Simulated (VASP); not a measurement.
Crystal: LuH2.

```
Lu H
1.0
     0.00000    2.51650    2.51650
     2.51650    0.00000    2.51650
     2.51650    2.51650    0.00000
Lu H
1 2
Cartesian
  0.0000 0.0000 0.0000
  1.2583 1.2583 1.2583
  3.7748 3.7748 3.7748
```

```yaml
Program: VASP 6.6.1
Task: relaxation of cell and atoms
Functional: PBEsol
Potentials_or_basis: VASP PAW PBE potentials, release 64 (Lu, H)
Cutoff: 600 eV
k_mesh: 11 × 11 × 11
Occupations: fermi-dirac, width 0.1 eV
Spin: no spin polarisation
```

At the start: pressure -3.6 GPa; volume 10.62 Å³/atom.

Task: How do energy, volume and symmetry change on relaxing?

Result: Over 3 steps the energy falls by 4.9 meV/atom and the volume is 10.21 Å³/atom (-3.9 %); space group Fm-3m (No. 225, to 0.1 Å) before and after.

Step by step:
| step | energy change (eV) | largest force (eV/Å) | pressure (GPa) | volume (Å³) |
| --- | --- | --- | --- | --- |
| 1 | 0.0000 | 0.0000 | -3.63 | 31.87 |
| 2 | -0.0144 | 0.0000 | -0.44 | 30.77 |
| 3 | -0.0147 | 0.0000 | -0.09 | 30.64 |

Final structure:
```xyz
3
Lattice="0.0000 2.4837 2.4837 2.4837 0.0000 2.4837 2.4837 2.4837 0.0000" Properties=species:S:1:pos:R:3 pbc="T T T"
Lu    0.0000    0.0000    0.0000
H     1.2419    1.2419    1.2419
H     3.7256    3.7256    3.7256
```

Caveat: the PAW data sets were made with another functional, which shifts forces and pressure a little; an odd number of electrons without spin polarisation forces a metal; a magnetic or distorted state may lie lower.

The PBEsol cell relaxation behind this (3 atoms in its input) took 3.3 min of wall time on one MPI rank of Intel Xeon 8259CL. The command was `mpirun -np 1 vasp_std > vasp.out`. The host was shared with other jobs.
